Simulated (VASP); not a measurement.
Here is a VASP 6.6.1 calculation.

INCAR

```
PREC = Accurate
ENCUT = 500
EDIFF = 1E-7
ISMEAR = -1
SIGMA = 0.05
LREAL = False
LASPH = True
NELM = 120
ALGO = Normal
ISIF = 3
LWAVE = False
LCHARG = False
GGA = PS
IBRION = 2
NSW = 50
EDIFFG = -0.03
GGA_COMPAT = False
NELMIN = 4
```

KPOINTS

```
Automatic mesh
0
Gamma
  8 8 4
```

File POSCAR:

```
Bi
1.0
    3.6700000000      0.0000000000      0.0000000000
   -1.8350000000      3.1783132319      0.0000000000
    0.0000000000      0.0000000000      5.9931100000
Bi
2
Direct
    0.3333333333      0.6666666667      0.2500000000
    0.6666666667      0.3333333333      0.7500000000
```

Potentials or basis: VASP PAW PBE potentials, release 64 (Bi_d).

Launch:

```bash
$ cat potpaw_PBE.64/Bi_d/POTCAR > POTCAR
$ mpirun -np 1 vasp_std > vasp.out
```

(1) Estimate the relaxed cell.

(2) Predict the band gap on the k mesh.

(3) What does it give for the relaxed volume?

(4) Predict the space group after relaxing (to 0.1 Å).

Answers

(1) a = 3.478 Å, b = 3.478 Å, c = 5.754 Å, α = 90.00°, β = 90.00°, γ = 120.00°.

(2) zero (bands 15 and 16 overlap by 6.66 eV).

(3) 30.15 Å³/atom.

(4) P6_3/mmc (No. 194).

Caveat: the PAW data sets were made with another functional, which shifts forces and pressure a little; spin-orbit coupling is left out, which moves the levels of the heavy elements.

Time and hardware: the PBEsol cell relaxation behind this (2 atoms in its input) needed 2.5 min of wall time on one MPI rank of Intel Xeon (Emerald Rapids). The host was shared, so the time is rough.
